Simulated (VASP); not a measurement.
Here is a VASP 6.6.1 calculation.

The input INCAR:

```
  ALGO = Fast
  EDIFF = 1E-7
  ENCUT = 520
  GGA = PE
  ISIF = 2
  ISMEAR = 0
  LASPH = True
  LCHARG = False
  LREAL = False
  LWAVE = False
  NBANDS = 43
  NELM = 80
  PREC = Accurate
  SIGMA = 0.05
```

File KPOINTS:

```
k-points
0
Gamma
  14 14 4
```

Contents of POSCAR:

```
AlV2C
1.0
    2.9081312111      0.0000000000      0.0000000000
   -1.4540656056      2.5185155064      0.0000000000
    0.0000000000      0.0000000000     13.1307868127
Al V C
2 4 2
Direct
    0.3333333333      0.6666666667      0.2500000000
    0.6666666667      0.3333333333      0.7500000000
    0.3333333333      0.6666666667      0.5848020878
    0.6666666667      0.3333333333      0.4151979122
    0.6666666667      0.3333333333      0.0848020878
    0.3333333333      0.6666666667      0.9151979122
    0.0000000000      0.0000000000      0.0000000000
    0.0000000000      0.0000000000      0.5000000000
```

Potentials or basis: VASP PAW PBE potentials, release 64 (Al, V_sv, C).

Launch:

```bash
$ cat potpaw_PBE.64/Al/POTCAR potpaw_PBE.64/V_sv/POTCAR potpaw_PBE.64/C/POTCAR > POTCAR
$ mpirun -np 1 vasp_std > vasp.out
```

(1) Predict the pressure.

(2) Estimate the band gap on the k mesh.

Answers

(1) 0.4 GPa.

(2) zero (bands 33 and 34 overlap by 1.58 eV).

Time and hardware: the PBE single point behind this (8 atoms in its input) took 7.2 min of wall time on one MPI rank of virtual AMD Turin. The host was shared with other jobs.
